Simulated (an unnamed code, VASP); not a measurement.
## H2CO2: VASP beside the unnamed code

```
O C H
1.0
    12.68974    0.00000    0.00000
     0.00000   13.18974    0.00000
     0.00000    0.00000   13.68974
O C H
2 1 2
Direct
  0.53554 0.49889 0.43563
  0.49868 0.40941 0.57071
  0.49542 0.48832 0.52718
  0.52478 0.56848 0.41387
  0.46006 0.55927 0.55655
```

Alike in both runs: task single point; functional PBEsol; k mesh 1 × 1 × 1; occupations gaussian, width 0.005 eV; no spin polarisation.

```csv
,VASP,unnamed code
version,VASP 6.6.1,unnamed code
potentials or method,"VASP PAW PBE potentials, release 64 (O, C, H)","scalar-relativistic, plane waves, PAW"
plane-wave cutoff (eV),520,420
valence electrons in the cell,18,18
```

|  | VASP | unnamed code | unnamed code less VASP |
| --- | --- | --- | --- |
| rms of the force components (eV/Å) | 0.152 | 0.154 | +0.0021 |

VASP's potentials were made for PBE, not for PBEsol. One of these differences is far larger than is usual between the two programs; its cause wasn't traced.

Noted on VASP's run: the standard files for N, O and F lose accuracy on very short bonds.

How long it took:

- unnamed code: 2 s of wall time on 1 NVIDIA H100 GPU, with 2 threads of an AMD EPYC 7R13 (Zen 3).

Each time is that of a single run on a shared host, so it is rough. A time includes anything else that the run computed. The unnamed code was a development build.
